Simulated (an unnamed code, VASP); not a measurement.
WS2 in VASP and in the unnamed code

```xyz
3
Lattice="3.1238 0.0000 0.0000 -1.5619 2.7053 0.0000 0.0000 0.0000 25.0477" Properties=species:S:1:pos:R:3 pbc="T T T"
S     1.5619    0.9018   13.9340
S     1.5619    0.9018   17.1544
W     0.0000    1.8036   15.5894
```

Alike in both runs: task single point; functional PBEsol; dispersion D3(BJ); k mesh 12 × 12 × 1; occupations gaussian, width 0.04 eV; no spin polarisation.

|  | VASP | unnamed code |
| --- | --- | --- |
| version | VASP 6.6.1 | unnamed code |
| potentials or method | VASP PAW PBE potentials, release 64 (S, W_sv), cutoff 400 eV | scalar-relativistic, plane waves, PAW |
| valence electrons in the cell | 26 | 26 |

```csv
,VASP,unnamed code,unnamed code less VASP
gap on the k mesh at the Fermi level (eV),1.83,1.82,-0.001
least direct gap on the mesh (eV),2.14,2.13,-0.003
rms of the force components (eV/Å),0.663,0.667,+0.0041
```

VASP's potentials were made for PBE, not for PBEsol, and the unnamed code warns of the same on its side.

Spin-orbit coupling is off throughout.

How long it took:

|  | VASP | unnamed code |
| --- | --- | --- |
| wall time | not given | 5.5 s |
| run on | 1 core | 2 threads |
| processor | Intel Xeon 6975P-C (Granite Rapids) | AMD EPYC 7R43 (Zen 3) |
| launch command | `mpirun -np 1 vasp_std > vasp.out` | `dft run input.yaml --threads 2 --pin off --max-ram 5120MiB --backend cpu --events-out ev --progress --plain --runs-dir out` |

Each run was timed once on a shared host, so it is rough. A run may also have computed things that aren't shown. The unnamed code was a development build.
